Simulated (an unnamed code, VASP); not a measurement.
Two plane-wave programs on TiW16Se32Cl4

```
W Se Ti Cl
1.0
    13.12800    0.00000    0.00000
    -6.56400   11.36918    0.00000
     0.00000    0.00000   18.84000
W Se Ti Cl
16 32 1 4
Direct
  0.00045 0.00035 0.22107
  0.00046 0.25035 0.22107
  0.00050 0.50035 0.22129
  0.00050 0.75039 0.22129
  0.25055 0.00044 0.22126
  0.25032 0.25028 0.22117
  0.25055 0.50035 0.22126
  0.25054 0.75039 0.22128
  0.50057 0.00033 0.22102
  0.50065 0.25026 0.22113
  0.50065 0.50063 0.22113
  0.50057 0.75048 0.22102
  0.75053 0.00038 0.22105
  0.75057 0.25032 0.22103
  0.75046 0.50035 0.22125
  0.75057 0.75049 0.22103
  0.16689 0.08361 0.31043
  0.16723 0.08370 0.13185
  0.16690 0.33352 0.31043
  0.16723 0.33378 0.13185
  0.16723 0.58368 0.31062
  0.16717 0.58371 0.13201
  0.16724 0.83380 0.31062
  0.16717 0.83371 0.13201
  0.41743 0.08359 0.31037
  0.41710 0.08367 0.13181
  0.41727 0.33375 0.31004
  0.41718 0.33371 0.13192
  0.41742 0.58408 0.31037
  0.41710 0.58368 0.13181
  0.41735 0.83380 0.31046
  0.41701 0.83363 0.13179
  0.66719 0.08369 0.31037
  0.66722 0.08370 0.13170
  0.66730 0.33347 0.31037
  0.66724 0.33379 0.13181
  0.66730 0.58407 0.31038
  0.66724 0.58369 0.13181
  0.66719 0.83375 0.31037
  0.66721 0.83375 0.13170
  0.91714 0.08369 0.31040
  0.91720 0.08372 0.13174
  0.91710 0.33356 0.31048
  0.91729 0.33387 0.13182
  0.91707 0.58366 0.31062
  0.91719 0.58372 0.13201
  0.91710 0.83379 0.31048
  0.91729 0.83367 0.13182
  0.42102 0.33552 0.51812
  0.60351 0.42659 0.48200
  0.32965 0.15311 0.48183
  0.42096 0.33546 0.63386
  0.33002 0.42692 0.48180
```

Alike in both runs: task single point; functional PBE; dispersion D4; k mesh 1 × 1 × 1; occupations gaussian, width 0.03 eV; no spin polarisation.

|  | VASP | unnamed code |
| --- | --- | --- |
| version | VASP 6.6.1 | unnamed code |
| potentials or method | VASP PAW PBE potentials, release 64 (W_sv, Se, Ti_sv, Cl) | scalar-relativistic, plane waves, PAW |
| plane-wave cutoff (eV) | 400 | 420 |
| valence electrons in the cell | 456 | 776 |

|  | VASP | unnamed code | unnamed code less VASP |
| --- | --- | --- | --- |
| rms of the force components (eV/Å) | 0.012 | 0.009 | -0.0032 |

VASP's potentials hold 456 valence electrons a cell and the unnamed code's 776, so a difference there can come from the potentials and not from the codes.

Neither program's run includes spin-orbit coupling.

Run times:

|  | VASP | unnamed code |
| --- | --- | --- |
| wall time | not given | 2.2 s |
| run on | 1 core | 4 threads |
| processor | Intel Xeon 8259CL | AMD EPYC 7R13 (Zen 3) |
| GPUs | none | 1 NVIDIA H100 GPU |
| launch command | `mpirun -np 1 vasp_gam > vasp.out` | not recorded |

Each time is that of a single run on a host shared with other jobs, which can slow it. A time includes anything else that the run computed. The unnamed code was a development build. These times show the scale of the cost.
